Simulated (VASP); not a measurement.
# TePt (zincblende type) (F-43m) in VASP: a series of runs

Runs on TePt (zincblende type). Level: LDA. Tasks: single point.

Program: VASP 6.6.1. These are calculated values, not measurements. Logs are shortened: lines on timing, memory, paths and dates and some standing lists are left out, and cuts for length are marked.

### Step 1. The cell of the first run

Symmetry: F-43m, No. 216, cubic system. Conventional cell: a = 5.906 Å, b = 5.906 Å, c = 5.906 Å, α = 90.00°, β = 90.00°, γ = 90.00°. Pt (site symmetry -43m) has 4 Te at 2.56 Å within 3.4 Å. Within 3.4 Å of Te (site symmetry -43m) lie 4 Pt at 2.56 Å.

### Step 2. Single point, LDA (25.75 Å³/atom)

Input file INCAR:

```
SYSTEM = TePt
PREC     = Accurate       ! precision mode
ENCUT    = 500            ! plane-wave cutoff, eV
EDIFF    = 1E-6           ! SCF threshold, eV
ISMEAR   = -1             ! smearing method
SIGMA    = 0.05           ! smearing width, eV
LREAL    = .False.        ! projectors in reciprocal space
LASPH    = .True.         ! aspherical terms in the spheres
NELM     = 120            ! most SCF steps
ALGO     = Normal         ! electronic algorithm
ISIF     = 2              ! what is computed and relaxed
LWAVE    = .False.        ! write WAVECAR
LCHARG   = .False.        ! write CHGCAR
NBANDS   = 15             ! bands
GGA_COMPAT= .False.
```

Input file KPOINTS:

```
regular mesh
0
Gamma
  11 11 11
  0 0 0
```

Input file POSCAR:

```
TePt
1.0
    0.0000000000      2.9528166949      2.9528166949
    2.9528166949      0.0000000000      2.9528166949
    2.9528166949      2.9528166949      0.0000000000
Pt Te
1 1
Direct
    0.0000000000      0.0000000000      0.0000000000
    0.2500000000      0.2500000000      0.2500000000
```

Potentials or basis: VASP PAW LDA potentials, release 64 (Pt, Te).

On the command line:

```console
cat potpaw_LDA.64/Pt/POTCAR potpaw_LDA.64/Te/POTCAR > POTCAR
mpirun -np 1 vasp_std > vasp.out
```

OUTCAR:

```text
SYSTEM = TePt
   PREC = Accurate
   ENCUT = 500
   EDIFF = 1E-6
   ISMEAR = -1
   LREAL = .False.
   LASPH = .True.
   NELM = 120
   ISIF = 2

 ion  position               nearest neighbor table
   1  0.000  0.000  0.000-   2 2.56   2 2.56   2 2.56   2 2.56
   2  0.250  0.250  0.250-   1 2.56   1 2.56   1 2.56   1 2.56

  LATTYP: Found a face centered cubic cell.
 ALAT       =     5.9056333898

  Lattice vectors:

 A1 = (   0.0000000000,   2.9528166949,   2.9528166949)
 A2 = (   2.9528166949,   0.0000000000,   2.9528166949)
 A3 = (   2.9528166949,   2.9528166949,   0.0000000000)

Analysis of symmetry for initial positions (statically):
=====================================================================
 Subroutine PRICEL returns:
 Original cell was already a primitive cell.

 Routine SETGRP: Setting up the symmetry group for a
 face centered cubic supercell.

 Subroutine GETGRP returns: Found 24 space group operations
 (whereof 24 operations were pure point group operations)
 out of a pool of 48 trial point group operations.

The static configuration has the point symmetry T_d .

Analysis of symmetry for dynamics (positions and initial velocities):
=====================================================================
 Subroutine PRICEL returns:
 Original cell was already a primitive cell.

 Routine SETGRP: Setting up the symmetry group for a
 face centered cubic supercell.

 Subroutine GETGRP returns: Found 24 space group operations
 (whereof 24 operations were pure point group operations)
 out of a pool of 48 trial point group operations.

The dynamic configuration has the point symmetry T_d .

 Subroutine INISYM returns: Found 24 space group operations
 (whereof 24 operations are pure point group operations),
 and found     1 'primitive' translations

----------------------------------------------------------------------------------------

                                     Primitive cell

  volume of cell :      51.4920

  direct lattice vectors                    reciprocal lattice vectors
     0.000000000  2.952816695  2.952816695    -0.169329847  0.169329847  0.169329847
     2.952816695  0.000000000  2.952816695     0.169329847 -0.169329847  0.169329847
     2.952816695  2.952816695  0.000000000     0.169329847  0.169329847 -0.169329847

  length of vectors
     4.175913417  4.175913417  4.175913417     0.293287899  0.293287899  0.293287899

  position of ions in fractional coordinates (direct lattice)
     0.000000000  0.000000000  0.000000000
     0.250000000  0.250000000  0.250000000

  ion indices of the primitive-cell ions
   primitive index   ion index
                 1           1
                 2           2

----------------------------------------------------------------------------------------

 KPOINTS: regular mesh

Automatic generation of k-mesh.
 Grid dimensions read from file:
 generate k-points for:   11   11   11

 Generating k-lattice:

  Cartesian coordinates                     Fractional coordinates (reciprocal lattice)
    -0.015393622  0.015393622  0.015393622     0.090909091  0.000000000  0.000000000
     0.015393622 -0.015393622  0.015393622     0.000000000  0.090909091  0.000000000
     0.015393622  0.015393622 -0.015393622     0.000000000  0.000000000  0.090909091

  Length of vectors
     0.026662536  0.026662536  0.026662536

  Shift w.r.t. Gamma in fractional coordinates (k-lattice)
     0.000000000  0.000000000  0.000000000

 Subroutine IBZKPT returns following result:
 ===========================================

 Found     56 irreducible k-points:

 Following reciprocal coordinates:
            Coordinates               Weight
  0.000000  0.000000  0.000000      1.000000
  0.090909  0.000000  0.000000      8.000000
  0.181818  0.000000  0.000000      8.000000
  0.272727  0.000000  0.000000      8.000000
  0.363636  0.000000  0.000000      8.000000
  0.454545  0.000000  0.000000      8.000000
[... 16 lines left out ...]
 -0.272727  0.181818  0.000000     24.000000
 -0.181818  0.181818  0.000000     12.000000
 [... further k-points ...]
   k-points           NKPTS =     56   k-points in BZ     NKDIM =     56   number of bands    NBANDS=     15
   number of dos      NEDOS =    301   number of ions     NIONS =      2
   total plane-waves  NPLWV =  27000
   dimension x,y,z NGX =    30 NGY =   30 NGZ =   30
   dimension x,y,z NGXF=    60 NGYF=   60 NGZF=   60
   ions per type =               1   1
   NGX,Y,Z   is equivalent  to a cutoff of  11.94, 11.94, 11.94 a.u.
   NGXF,Y,Z  is equivalent  to a cutoff of  23.89, 23.89, 23.89 a.u.
 SYSTEM =  TePt
   PREC   = accura    normal or accurate (medium, high low for compatibility)
   ISTART =      0    job   : 0-new  1-cont  2-samecut
   ICHARG =      2    charge: 1-file 2-atom 10-const
   ISPIN  =      1    spin polarized calculation?
   LNONCOLLINEAR =      F non collinear calculations
   LSORBIT =      F    spin-orbit coupling
   LASPH  =      T    aspherical Exc in radial PAW
   ENCUT  =  500.0 eV  36.75 Ry    6.06 a.u.   7.61  7.61  7.61*2*pi/ulx,y,z
   NELM   =    120;   NELMIN=  2; NELMDL= -5     # of ELM steps
   EDIFF  = 0.1E-05   stopping-criterion for ELM
   LREAL  =      F    real-space projection
   EDIFFG = 0.1E-04   stopping-criterion for IOM
   NSW    =      0    number of steps for IOM
   IBRION =     -1    ionic relax: 0-MD 1-quasi-New 2-CG
   NFREE  =      0    steps in history (QN), initial steepest desc. (CG)
   ISIF   =      2    stress and relaxation
   ISYM   =      2    0-nonsym 1-usesym 2-fastsym
   POTIM  = 0.5000    time-step for ionic-motion
   TEBEG  =    0.0;   TEEND  =   0.0 temperature during run
   PSTRESS=    0.0 pullay stress
   NELECT =      16.0000    total number of electrons
   NUPDOWN=      -1.0000    fix difference up-down
   EMIN   =  10.00;   EMAX   =-10.00  energy-range for DOS
   EFERMI =   0.00;   METHOD = LEGACY
   ISMEAR =    -1;   SIGMA  =   0.05  broadening in eV -4-tet -1-fermi 0-gaus
   EFERMI_NEDOS =   21; number of points for ismear=-14 and -15
   IALGO  =     38    algorithm
   IMIX   =      4    mixing-type and parameters
     AMIX     =   0.40;   BMIX     =  1.00
     AMIX_MAG =   1.60;   BMIX_MAG =  1.00
  volume/ion in A,a.u.               =      25.75       173.74
  Fermi-wavevector in a.u.,A,eV,Ry     =   1.108839  2.095401 16.728677  1.229523
  Thomas-Fermi vector in A             =   2.245371
   LORBIT       =      0    0 simple, 1 ext, 2 COOP (PROOUT), +10 PAW based schemes
   GGA     = CA    functional components
   LHFCALC =     F    Hartree Fock is set to
   AEXX    =    0.0000 exact exchange contribution
   IVDW    =     0    specifies the selected vdW correction
   LEPSILON=     F    determine dielectric tensor
   LRPA    =     F    only Hartree local field effects (RPA)
 non-spin polarized calculation
  energy-cutoff  :      500.00
  volume of cell :       51.49
 maximum number of plane-waves:      1326
   NGX = 15   NGY = 15   NGZ = 15

 number of electron      16.0000002 magnetization

 Free energy of the ion-electron system (eV)
  ---------------------------------------------------
  ext. energy  EPLUGINS =         0.00000000
  ---------------------------------------------------
  free energy    TOTEN  =       -11.38208993 eV

  energy without entropy =      -11.36876484  energy(sigma->0) =      -11.37542738

 E-fermi :   6.7167     XC(G=0): -10.3463

 val. band max:        6.7109362465   @ k =  -0.1818   0.1818   0.0000
 cond. band min:       6.7734645249   @ k =   0.2727   0.1818   0.0909
 fundamental gap:      0.0625282783
 Fermi energy:         6.7166989051

 k-point     1 :       0.0000    0.0000    0.0000
  band No.  band energies     occupation
      1      -6.4851      2.00000
      2       1.4906      2.00000
      3       1.4906      2.00000
      4       1.4906      2.00000
      5       3.6741      2.00000
      6       3.6741      2.00000
      7       8.6477      0.00000
      8       9.5562      0.00000
      9       9.5562      0.00000
     10       9.5562      0.00000
     11      12.4024      0.00000
     12      12.4024      0.00000
     13      12.4024      0.00000
     14      15.1427      0.00000
     15      17.8423      0.00000

 k-point     2 :       0.0909    0.0000    0.0000
  band No.  band energies     occupation
      1      -6.4191      2.00000
      2       1.4192      2.00000
      3       1.5208      2.00000
      4       1.5208      2.00000
      5       3.6617      2.00000
      6       3.6617      2.00000
      7       8.1772      0.00000
      8       9.3657      0.00000
      9       9.3657      0.00000
     10       9.6027      0.00000
     11      12.3380      0.00000
     12      12.5981      0.00000
     13      12.5981      0.00000
     14      15.8084      0.00000
     15      17.4273      0.00000

 k-point     3 :       0.1818    0.0000    0.0000
  band No.  band energies     occupation
      1      -6.2344      2.00000
      2       1.2449      2.00000
      3       1.5990      2.00000
      4       1.5990      2.00000
      5       3.6412      2.00000
      6       3.6412      2.00000
      7       7.0206      0.00457
      8       8.9136      0.00000
      9       8.9136      0.00000
     10       9.7192      0.00000
     11      12.6470      0.00000
     12      13.0241      0.00000
     13      13.0241      0.00000
     14      16.1472      0.00000
     15      17.0687      0.00000
[... 343 lines left out ...]
 k-point    23 :      -0.2727    0.1818    0.0000
  band No.  band energies     occupation
      1      -5.6397      2.00000
      2       1.0037      2.00000
      3       1.6751      2.00000
      4       1.8479      2.00000
      5       3.5422      2.00000
      6       3.7628      2.00000
      7       5.0045      2.00000
      8       6.2409      1.99985
      9       8.0194      0.00000
     10      11.0442      0.00000
     11      12.7175      0.00000
     12      13.8455      0.00000
     13      14.2021      0.00000
     14      16.6950      0.00000
     15      17.7848      0.00000

 k-point    24 :      -0.1818    0.1818    0.0000
  band No.  band energies     occupation
      1      -5.8842      2.00000
      2       1.0415      2.00000
      3       1.6923      2.00000
      4       1.7410      2.00000
      5       3.5248      2.00000
      6       3.7504      2.00000
      7       5.9092      2.00000
      8       6.7109      1.05756
      9       8.5903      0.00000
     10      10.8750      0.00000
     11      12.6161      0.00000
     12      13.4131      0.00000
     13      13.4976      0.00000
     14      16.3601      0.00000
     15      18.0158      0.00000

 [... further k-points ...]
[... 5 lines left out ...]
  --------------------------------------------------------------------------------------
  -------------------------------------------------------------------------------------
  Total        0.0232868      0.0232868      0.0232868     -0.0000000      0.0000000     -0.0000000
  in kB        0.7245707      0.7245707      0.7245707     -0.0000000      0.0000000     -0.0000000
  external PRESSURE =       0.7245707 kB  Pullay stress =       0.0000000 kB

 VOLUME and BASIS-vectors are now :
 -----------------------------------------------------------------------------
  energy-cutoff  :      500.00
  volume of cell :       51.49
      direct lattice vectors                 reciprocal lattice vectors
     0.000000000  2.952816695  2.952816695    -0.169329847  0.169329847  0.169329847
     2.952816695  0.000000000  2.952816695     0.169329847 -0.169329847  0.169329847
     2.952816695  2.952816695  0.000000000     0.169329847  0.169329847 -0.169329847

 POSITION                                       TOTAL-FORCE (eV/Angst)
 -----------------------------------------------------------------------------------
      0.00000      0.00000      0.00000        -0.000000     -0.000000     -0.000000
      1.47641      1.47641      1.47641         0.000000      0.000000      0.000000
 -----------------------------------------------------------------------------------
    total drift:                                0.000001      0.000001      0.000001

  FREE ENERGIE OF THE ION-ELECTRON SYSTEM (eV)
  ---------------------------------------------------
  free  energy   TOTEN  =       -11.3820899259 eV

  energy  without entropy=      -11.3687648371  energy(sigma->0) =      -11.37542738
```

Wall time 34 s (1 thread of Intel Xeon 8481C, shared host); peak memory 0.18 GiB.

What came out:

| Quantity | Value |
| --- | --- |
| Free energy | -11.3821 eV |
| Pressure | 0.1 GPa |
| Band gap on the k mesh | zero (bands 8 and 9 overlap by 4.14 eV) |

Levels at points of the mesh, in eV from the Fermi level:
| k point | band 6 | band 7 | band 8 | band 9 | band 10 | band 11 |
| --- | --- | --- | --- | --- | --- | --- |
| (0.00, 0.00, 0.00) | -3.04 | 1.93 | 2.84 | 2.84 | 2.84 | 5.69 |

Caveat: spin-orbit coupling is left out, which moves the levels of the heavy elements.

### Step 3. Single point, LDA

This run uses another cell than the first one, of 22.66 Å³/atom.

Input file INCAR:

```
PREC = Accurate
ENCUT = 500
EDIFF = 1E-6
ISMEAR = -1
SIGMA = 0.05
LREAL = False
LASPH = True
NELM = 120
ALGO = Normal
ISIF = 2
LWAVE = False
LCHARG = False
GGA = CA
NBANDS = 15
GGA_COMPAT = False
```

Input file KPOINTS:

```
regular mesh
0
Gamma
  14 14 14
```

Input file POSCAR:

```
TePt
1.0
    0.0000000000      2.8296369093      2.8296369093
    2.8296369093      0.0000000000      2.8296369093
    2.8296369093      2.8296369093      0.0000000000
Pt Te
1 1
Direct
    0.0000000000      0.0000000000      0.0000000000
    0.2500000000      0.2500000000      0.2500000000
```

Potentials or basis: VASP PAW LDA potentials, release 64 (Pt, Te).

On the command line:

```console
cat potpaw_LDA.64/Pt/POTCAR potpaw_LDA.64/Te/POTCAR > POTCAR
mpirun -np 1 vasp_std > vasp.out
```

OUTCAR:

```text
PREC = Accurate
   ENCUT = 500
   EDIFF = 1E-6
   ISMEAR = -1
   LREAL = False
   LASPH = True
   NELM = 120
   ISIF = 2
   GGA = CA

 ion  position               nearest neighbor table
   1  0.000  0.000  0.000-   2 2.45   2 2.45   2 2.45   2 2.45
   2  0.250  0.250  0.250-   1 2.45   1 2.45   1 2.45   1 2.45

  LATTYP: Found a face centered cubic cell.
 ALAT       =     5.6592738186

  Lattice vectors:

 A1 = (   0.0000000000,   2.8296369093,   2.8296369093)
 A2 = (   2.8296369093,   0.0000000000,   2.8296369093)
 A3 = (   2.8296369093,   2.8296369093,   0.0000000000)

Analysis of symmetry for initial positions (statically):
=====================================================================
 Subroutine PRICEL returns:
 Original cell was already a primitive cell.

 Routine SETGRP: Setting up the symmetry group for a
 face centered cubic supercell.

 Subroutine GETGRP returns: Found 24 space group operations
 (whereof 24 operations were pure point group operations)
 out of a pool of 48 trial point group operations.

The static configuration has the point symmetry T_d .

Analysis of symmetry for dynamics (positions and initial velocities):
[... 165 lines left out ...]

 k-point     1 :       0.0000    0.0000    0.0000
  band No.  band energies     occupation
      1      -5.5856      2.00000
      2       2.4764      2.00000
      3       2.4764      2.00000
      4       2.4764      2.00000
      5       4.8888      2.00000
      6       4.8888      2.00000
      7      11.0626      0.00000
      8      11.9969      0.00000
      9      11.9969      0.00000
     10      11.9969      0.00000
     11      14.3701      0.00000
     12      14.3701      0.00000
     13      14.3701      0.00000
     14      17.2859      0.00000
[... 401 lines left out ...]
      2       1.9408      2.00000
      3       2.7762      2.00000
      4       2.8181      2.00000
      5       4.6492      2.00000
      6       4.9828      2.00000
      7       7.9843      1.99998
      8       9.5977      0.00000
      9       9.9304      0.00000
     10      13.1272      0.00000
     11      13.9402      0.00000
     12      15.7096      0.00000
     13      16.4142      0.00000
     14      18.4774      0.00000
     15      19.9184      0.00000

 [... further k-points ...]
[... 5 lines left out ...]
  --------------------------------------------------------------------------------------
  -------------------------------------------------------------------------------------
  Total        5.3284731      5.3284731      5.3284731      0.0000000      0.0000000      0.0000000
  in kB      188.4044824    188.4044824    188.4044824      0.0000000      0.0000000      0.0000000
  external PRESSURE =     188.4044824 kB  Pullay stress =       0.0000000 kB

 VOLUME and BASIS-vectors are now :
 -----------------------------------------------------------------------------
  energy-cutoff  :      500.00
  volume of cell :       45.31
      direct lattice vectors                 reciprocal lattice vectors
     0.000000000  2.829636909  2.829636909    -0.176701116  0.176701116  0.176701116
     2.829636909  0.000000000  2.829636909     0.176701116 -0.176701116  0.176701116
     2.829636909  2.829636909  0.000000000     0.176701116  0.176701116 -0.176701116

 POSITION                                       TOTAL-FORCE (eV/Angst)
 -----------------------------------------------------------------------------------
      0.00000      0.00000      0.00000        -0.000000     -0.000000     -0.000000
      1.41482      1.41482      1.41482         0.000000      0.000000      0.000000
 -----------------------------------------------------------------------------------
    total drift:                                0.000001      0.000001      0.000001

  FREE ENERGIE OF THE ION-ELECTRON SYSTEM (eV)
  ---------------------------------------------------
  free  energy   TOTEN  =       -11.0612714511 eV

  energy  without entropy=      -11.0502206598  energy(sigma->0) =      -11.05574606
```

OSZICAR:

```text
N       E                     dE             d eps       ncg     rms          rms(c)
DAV:   1     0.710338619032E+02    0.71034E+02   -0.66957E+03  3144   0.890E+02
DAV:   2    -0.915407010973E+01   -0.80188E+02   -0.73802E+02  3799   0.185E+02
DAV:   3    -0.113334529402E+02   -0.21794E+01   -0.21701E+01  3995   0.310E+01
DAV:   4    -0.113586183780E+02   -0.25165E-01   -0.25163E-01  4094   0.360E+00
DAV:   5    -0.113590412238E+02   -0.42285E-03   -0.42284E-03  4261   0.385E-01    0.133E+01
DAV:   6    -0.111342112903E+02    0.22483E+00   -0.47436E-01  3372   0.628E+00    0.753E+00
DAV:   7    -0.110722597514E+02    0.61952E-01   -0.40012E-02  3316   0.169E+00    0.288E+00
DAV:   8    -0.110613126618E+02    0.10947E-01   -0.16965E-02  4065   0.107E+00    0.282E-01
DAV:   9    -0.110612929854E+02    0.19676E-04   -0.44199E-04  3758   0.146E-01    0.208E-01
DAV:  10    -0.110612719665E+02    0.21019E-04   -0.96583E-05  3701   0.657E-02    0.333E-02
DAV:  11    -0.110612714511E+02    0.51538E-06   -0.53386E-06  4128   0.157E-02
   1 F= -.11061271E+02 E0= -.11055746E+02  d E =-.110508E-01
```

It took 55 s on 1 thread of Intel Xeon 8481C, shared host; peak memory 0.2 GiB.

Results:

| Quantity | Value |
| --- | --- |
| Free energy | -11.0613 eV |
| Pressure | 18.8 GPa |
| Band gap on the k mesh | zero (bands 8 and 9 overlap by 5.17 eV) |

Caveat: the cell stands under pressure; spin-orbit coupling is left out, which moves the levels of the heavy elements.

The gap in the log of VASP goes by the Fermi energy; the results here count the filled bands.